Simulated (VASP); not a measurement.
PN:

```xyz
2
Lattice="2.7245 0.0000 0.0000 0.0000 2.7245 0.0000 0.0000 0.0000 3.8974" Properties=species:S:1:pos:R:3 pbc="T T T"
P     0.0000    0.0000    0.0000
N     1.3623    1.3623    1.9487
```

The cell was generated, and may not be a known phase.

```yaml
Program: VASP 6.6.1
Task: relaxation of cell and atoms
Functional: PBE
Dispersion: D3(BJ)
Potentials_or_basis: VASP PAW PBE potentials, release 64 (P, N)
Cutoff: 600 eV
k_mesh: 6 × 6 × 4
Occupations: gaussian, width 0.1 eV
Spin: no spin polarisation
```

At the start: pressure -25.8 GPa; volume 14.47 Å³/atom.

Q: How do energy, volume and symmetry change on relaxing?

A: Over 12 steps the energy falls by 896.8 meV/atom and the volume is 9.29 Å³/atom (-35.8 %); space group P4/mmm (No. 123, to 0.1 Å) before and after.

Step by step:
| step | energy change (eV) | largest force (eV/Å) | pressure (GPa) | volume (Å³) |
| --- | --- | --- | --- | --- |
| 1 | 0.0000 | 0.0000 | -25.75 | 28.93 |
| 2 | -0.9750 | 0.0000 | -1.39 | 20.24 |
| 3 | -0.9784 | 0.0000 | 1.03 | 19.88 |
| 4 | -1.2281 | 0.0000 | 1.25 | 19.46 |
| 5 | -1.4982 | 0.0000 | 1.32 | 18.96 |
| 6 | -1.7385 | 0.0000 | 9.13 | 17.75 |
| 7 | -1.7658 | 0.0000 | 3.81 | 18.21 |
| 8 | -1.7838 | 0.0000 | 5.73 | 18.02 |
| 9 | -1.7736 | 0.0000 | -5.59 | 19.29 |
| 10 | -1.7929 | 0.0000 | 0.65 | 18.51 |
| 11 | -1.7914 | 0.0000 | -1.15 | 18.69 |
| 12 | -1.7937 | 0.0000 | -0.03 | 18.58 |

Final structure:
```
P N
1.0
     2.61506    0.00000    0.00000
     0.00000    2.61506    0.00000
     0.00000    0.00000    2.71688
P N
1 1
Direct
  0.00000 0.00000 0.00000
  0.50000 0.50000 0.50000
```

Caveat: the k points lie up to 0.58 Å⁻¹ apart in the final cell, too coarse for converged energies and pressures of a metal; the volume moved by over 15 % at a fixed basis, so the end points are rough.

Cost: the PBE+D3(BJ) cell relaxation behind this (2 atoms in its input) took 43 s of wall time on one MPI rank of Intel Xeon 8259CL. The command was `mpirun -np 1 vasp_std > vasp.out`. The host was shared, so the time is rough.
